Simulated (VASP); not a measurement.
Write the native input for VASP 6.6.1 that does the following.

```yaml
Task: single point
Functional: LDA
Potentials_or_basis: VASP PAW LDA potentials, release 64 (Cd, Te)
Cutoff: 500 eV
k_mesh: 10 × 10 × 10
Occupations: gaussian, width 0.02 eV
Spin: no spin polarisation
Dipole_correction: no
Further_INCAR_settings: ALGO = Normal; EDIFF = 1e-06; NBANDS = 16
```

The structure of CdTe lies in POSCAR:

```
CdTe
1.0
    0.0000000000      3.2046334993      3.2046334993
    3.2046334993      0.0000000000      3.2046334993
    3.2046334993      3.2046334993      0.0000000000
Cd Te
1 1
Direct
    0.0000000000      0.0000000000      0.0000000000
    0.2500000000      0.2500000000      0.2500000000
```

The input as run:

INCAR

```
SYSTEM = CdTe
ALGO = Normal
EDIFF = 1E-6
ENCUT = 500
GGA_COMPAT = .FALSE.
ISIF = 2
ISMEAR = 0
LASPH = .TRUE.
LCHARG = .FALSE.
LREAL = .FALSE.
LWAVE = .FALSE.
NBANDS = 16
NELM = 120
PREC = Accurate
SIGMA = 0.02
```

KPOINTS

```
k-points
0
G
  10 10 10
  0 0 0
```

Potentials or basis: VASP PAW LDA potentials, release 64 (Cd, Te).

Run with:

```sh
$ cat potpaw_LDA.64/Cd/POTCAR potpaw_LDA.64/Te/POTCAR > POTCAR
$ mpirun -np 1 vasp_std > vasp.out
```

It gave:

| Item | Value |
| --- | --- |
| Pressure | 0.3 GPa |
| Band gap on the k mesh | 0.66 eV |

Caveat: semilocal functionals underestimate gaps, and a narrow one can read as zero; spin-orbit coupling is left out, which moves the levels of the heavy elements.

Wall time 46 s on 1 thread of Intel Xeon 8481C, with other jobs on the host, peak memory 0.2 GiB.
